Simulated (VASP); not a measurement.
Set up this calculation in VASP 6.6.1, as the native input.

```yaml
Task: single point
Functional: LDA
Potentials_or_basis: VASP PAW LDA potentials, release 64 (Mg, O)
Cutoff: 520 eV
k_mesh: 9 × 9 × 1
Occupations: gaussian, width 0.02 eV
Spin: no spin polarisation
Dipole_correction: yes
Further_INCAR_settings: ALGO = Normal; EDIFF = 1e-06; NBANDS = 11; NELMDL = -8
```

The structure of MgO lies in POSCAR:

```
MgO
1.0
    3.2500000000      0.0000000000      0.0000000000
   -1.6250000000      2.8145825623      0.0000000000
    0.0000000000      0.0000000000     28.0000000000
Mg O
1 1
Direct
    0.3333333333      0.6666666667      0.5000000000
    0.6666666667      0.3333333333      0.5000000000
```

The input as run:

INCAR

```
ALGO     = Normal         # electronic algorithm
DIPOL    = 0.5 0.5 0.500
EDIFF    = 1E-6           # SCF threshold, eV
ENCUT    = 520            # plane-wave cutoff, eV
GGA_COMPAT= False        
IDIPOL   = 3            
ISIF     = 2              # what is computed and relaxed
ISMEAR   = 0              # smearing method
LASPH    = True           # aspherical terms in the spheres
LCHARG   = True           # write CHGCAR
LDIPOL   = True         
LELF     = True           # ELF
LREAL    = False          # projectors in reciprocal space
LVACPOTAV= True         
LVHAR    = True         
LWAVE    = False          # write WAVECAR
NBANDS   = 11             # bands
NELM     = 120            # most SCF steps
NELMDL   = -8           
PREC     = Accurate       # precision mode
SIGMA    = 0.02           # smearing width, eV
```

KPOINTS

```
k-points
0
Gamma
  9 9 1
```

Potentials or basis: VASP PAW LDA potentials, release 64 (Mg, O).

The run is started by

```bash
$ cat potpaw_LDA.64/Mg/POTCAR potpaw_LDA.64/O/POTCAR > POTCAR
$ mpirun -np 1 vasp_std > vasp.out
```

Results of the run:

- Band gap on the k mesh: 3.50 eV, indirect (least direct gap 3.82 eV)
- Ionisation potential of the upper face: 5.95 eV

It took 46 s on 1 thread of Intel(R) Xeon(R) Platinum 8559C (Emerald Rapids) (shared host), peak memory 0.27 GiB.
